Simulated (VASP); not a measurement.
Crystal: RbCd.

```
Rb Cd
1.0
     4.06528    0.00000    0.00000
     0.00000    4.06528    0.00000
     0.00000    0.00000    4.06528
Rb Cd
1 1
Direct
  0.50000 0.50000 0.50000
  0.00000 0.00000 0.00000
```

The cell was generated, and may not be a known phase.

```yaml
Program: VASP 6.6.1
Task: relaxation of cell and atoms
Functional: PBE
Potentials_or_basis: VASP PAW PBE potentials, release 64 (Rb_sv, Cd)
Cutoff: 600 eV
k_mesh: 4 × 4 × 4
Occupations: gaussian, width 0.1 eV
Spin: no spin polarisation
```

At the start: pressure 4.7 GPa; volume 33.59 Å³/atom.

Problem. Where does the relaxation end?

Solution. Over 4 steps the energy falls by 127.9 meV/atom and the volume is 44.54 Å³/atom (+32.6 %); space group Pm-3m (No. 221, to 0.1 Å) before and after.

Step by step:
| step | energy change (eV) | largest force (eV/Å) | pressure (GPa) | volume (Å³) |
| --- | --- | --- | --- | --- |
| 1 | 0.0000 | 0.0000 | 4.73 | 67.18 |
| 2 | -0.1949 | 0.0000 | 1.77 | 77.30 |
| 3 | -0.2499 | 0.0000 | 0.46 | 85.58 |
| 4 | -0.2557 | 0.0000 | 0.09 | 89.07 |

Final structure:
```xyz
2
Lattice="4.4659 0.0000 0.0000 0.0000 4.4659 0.0000 0.0000 0.0000 4.4659" Properties=species:S:1:pos:R:3 pbc="T T T"
Rb    2.2330    2.2330    2.2330
Cd    0.0000    0.0000    0.0000
```

Caveat: the k points lie up to 0.35 Å⁻¹ apart in the final cell, too coarse for converged energies and pressures of a metal; the volume moved by over 15 % at a fixed basis, so the end points are rough.

The PBE cell relaxation behind this (2 atoms in its input) needed 50 s of wall time on one MPI rank of Intel Xeon Platinum 8375C (Ice Lake). Command: `mpirun -np 1 vasp_std > vasp.out`. The host was shared, so the time is rough.
